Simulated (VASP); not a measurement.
**YI: single point with LDA**

The system is YI.

```xyz
4
Lattice="3.9560 0.0000 0.0000 -1.9780 3.4260 0.0000 0.0000 0.0000 11.0795" Properties=species:S:1:pos:R:3 pbc="T T T"
Y     1.9780    1.1420    6.9438
Y     0.0000    2.2840    4.1357
I     0.0000    2.2840    9.0849
I     1.9780    1.1420    1.9946
```

```
Program                 : VASP 6.6.1
Task                    : single point
Functional              : LDA
Potentials or basis     : VASP PAW LDA potentials, release 64 (Y_sv, I)
Cutoff                  : 400 eV
k mesh                  : 7 × 7 × 3
Occupations             : fermi-dirac, width 0.05 eV
Spin                    : no spin polarisation
Dipole correction       : no
k mesh for the DOS      : 11 × 11 × 5
Occupations for the DOS : tetrahedron
Further INCAR settings  : ALGO = Normal; EDIFF = 1e-06; NBANDS = 26
```

| Quantity | Value |
| --- | --- |
| Valence electrons inside the program's atomic spheres | Y 9.36; I 4.33 |

Levels at points of the mesh, in eV from the Fermi level:
```
           k point  band 14  band 15  band 16  band 17  band 18  band 19  band 20  band 21  band 22  band 23
(0.00, 0.00, 0.00)    -1.93    -1.92    -1.92    -1.91    -0.15     1.37     1.37     1.48     1.71     1.71
```

It took 2.7 min on 1 thread of AMD EPYC 7R13 Processor (Zen 3) (shared host), peak memory 0.27 GiB.

Caveat: spin-orbit coupling is left out, which moves the levels of the heavy elements.
